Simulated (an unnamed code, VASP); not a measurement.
## Bi: VASP beside the unnamed code

```
Bi
1.0
     2.27317    1.31241    3.95396
    -2.27317    1.31241    3.95396
     0.00000   -2.62483    3.95396
Bi
2
Direct
  0.76300 0.76300 0.76300
  0.23700 0.23700 0.23700
```

Alike in both runs: task relaxation of cell and atoms; functional PBEsol; k mesh 10 × 10 × 10; occupations fermi-dirac, width 0.05 eV; no spin polarisation.

```csv
,VASP,unnamed code
version,VASP 6.6.1,unnamed code
potentials or method,"VASP PAW PBE potentials, release 64 (Bi_d)",plane-wave PAW DFT
plane-wave cutoff (eV),500,420
valence electrons in the cell,30,30
```

|  | VASP | unnamed code | unnamed code less VASP |
| --- | --- | --- | --- |
| relaxed volume (Å³/atom) | 34.35 | 34.44 | +0.087 |
| relaxed length of the cell vector where the two differ most in proportion (Å) | 4.671 | 4.680 | +0.0089 |

VASP's potentials were made for PBE, not for PBEsol, and the unnamed code warns of the same on its side.

Spin-orbit coupling is off throughout.

Cost of the runs:

|  | VASP | unnamed code |
| --- | --- | --- |
| wall time | not given | 13 s |
| run on | 1 core | 2 threads |
| processor | virtual AMD Turin | AMD EPYC 7R13 (Zen 3) |
| launch command | `mpirun -np 1 vasp_std > vasp.out` | `dft run input.yaml --threads 2 --pin off --max-ram 30146MiB --backend cpu --events-out ev --progress --plain --runs-dir out` |

Each run was timed once on a host shared with other jobs, which can slow it. The unnamed code's time covers its whole relaxation, of 6 steps. The unnamed code was a development build. These times show the scale of the cost.
